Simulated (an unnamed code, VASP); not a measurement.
Two plane-wave programs on Cs2SnW3

```
Cs Sn W
1.0
     5.14624   -0.00199   -0.39138
    -2.57412    4.47477    0.35790
    -0.94576    0.45583   12.55874
Cs Sn W
2 1 3
Direct
  0.79973 0.22214 0.78166
  0.98297 0.99913 0.22789
  0.07643 0.92789 0.58070
  0.54735 0.95098 0.47000
  0.04616 0.44999 0.46965
  0.54736 0.44986 0.47009
```

Change from the starting cell: cell x1, atoms moved at random (sigma 0.05 Å) and cell strained at random (1.5 %), then relaxed without symmetry.

Alike in both runs: functional PBE; k mesh 6 × 6 × 2; occupations gaussian, width 0.2 eV; no spin polarisation.

The unnamed code relaxed the structure, and its values are those at the end. VASP's run is a single point on that final structure, the one shown.

|  | VASP | unnamed code |
| --- | --- | --- |
| version | VASP 6.6.1 | unnamed code |
| potentials or method | VASP PAW PBE potentials, release 64 (Cs_sv, Sn_d, W_sv) | scalar-relativistic, plane waves, PAW |
| plane-wave cutoff (eV) | 520 | 420 |
| valence electrons in the cell | 74 | 74 |

VASP gave:

* gap on the k mesh at the Fermi level (eV): none
* pressure (GPa): 0.1
* rms of the force components (eV/Å): 0.006

**Question.** What did the unnamed code give for the same quantities?

**Answer.** gap on the k mesh at the Fermi level (eV): none; pressure (GPa): 0.0; rms of the force components (eV/Å): 0.005.

A gap of «none» marks a metal or a gap that the smearing closes. With one functional, cell and mesh, what is left measures potentials, basis and numerics.

Neither program's run includes spin-orbit coupling.

Time and hardware:

|  | unnamed code | VASP |
| --- | --- | --- |
| wall time | 255 s | not given |
| run on | 4 threads | 1 core |
| processor | Arm Neoverse V2 | Intel Xeon Platinum 8488C (Sapphire Rapids) |
| launch command | `dft run input.yaml --threads 4 --pin off --max-ram 10240MiB --backend cpu --events-out ev --progress --plain --runs-dir out` | `mpirun -np 1 vasp_std > vasp.out` |

Each run was timed once on a host shared with other jobs, which can slow it. The unnamed code's time covers its whole relaxation, of 21 steps. The unnamed code was a development build. These times show the scale of the cost.
